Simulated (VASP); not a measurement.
A run of VASP 6.6.1 is set up as follows.

The input INCAR:

```
SYSTEM = AlB5Sb6
ALGO = Normal
EDIFF = 1E-7
EDIFFG = -0.04
ENCUT = 500
GGA = PE
GGA_COMPAT = .FALSE.
IBRION = 2
ISIF = 3
ISMEAR = 0
LASPH = .TRUE.
LCHARG = .FALSE.
LREAL = .FALSE.
LWAVE = .FALSE.
NELM = 120
NELMIN = 4
NSW = 90
PREC = Accurate
SIGMA = 0.1
```

Contents of KPOINTS:

```
k-points
0
G
  4 4 1
  0 0 0
```

POSCAR

```
AlB5Sb6
1.0
    3.8107480600      0.0000000000      0.0000000000
    0.0000000000      3.8107480600      0.0000000000
    0.0000000000      0.0000000000     16.1676347900
Al B Sb
1 5 6
Direct
    0.0000000000      0.0000000000      0.5000000000
    0.0000000000      0.0000000000      0.8333333300
    0.5000000000      0.5000000000      0.0000000000
    0.0000000000      0.0000000000      0.1666666700
    0.5000000000      0.5000000000      0.3333333300
    0.5000000000      0.5000000000      0.6666666700
    0.5000000000      0.0000000000      0.7500000000
    0.0000000000      0.5000000000      0.9166666700
    0.5000000000      0.0000000000      0.0833333300
    0.0000000000      0.5000000000      0.2500000000
    0.5000000000      0.0000000000      0.4166666700
    0.0000000000      0.5000000000      0.5833333300
```

Potentials or basis: VASP PAW PBE potentials, release 64 (Al, B, Sb).

Run with:

```console
$ cat potpaw_PBE.64/Al/POTCAR potpaw_PBE.64/B/POTCAR potpaw_PBE.64/Sb/POTCAR > POTCAR
$ mpirun -np 1 vasp_std > vasp.out
```

Predict the space group after relaxing (to 0.1 Å).

P-4m2 (No. 115).

Predict the relaxed cell.

a = 3.841 Å, b = 3.841 Å, c = 16.413 Å, α = 90.00°, β = 90.00°, γ = 90.00°.

The path:
```
step  energy change (eV)  largest force (eV/Å)  pressure (GPa)  volume (Å³)
   1              0.0000                4.6533            5.21       234.78
   2             -1.0992                1.2646           -3.80       257.08
   3             -1.1318                1.1359           -2.74       253.53
   4             -1.4297                1.0771           -0.22       244.40
   5             -1.4811                1.0196            1.63       238.91
   6             -1.6759                0.5409            0.74       240.72
   7             -1.7263                0.6370            0.14       242.15
   8             -1.7948                0.4311           -0.36       243.36
   9             -1.8302                0.3374           -1.01       245.13
  10             -1.8544                0.1429            0.65       240.29
  11             -1.8566                0.1618            0.26       241.35
  12             -1.8608                0.0818           -0.06       242.23
  13             -1.8608                0.0747           -0.04       242.19
  14             -1.8622                0.0420           -0.03       242.13
  15             -1.8627                0.0299           -0.02       242.08
```

Cost: the PBE cell relaxation behind this (12 atoms in its input) needed 11 min of wall time on one MPI rank of Intel Xeon (Emerald Rapids). The host was shared with other jobs.
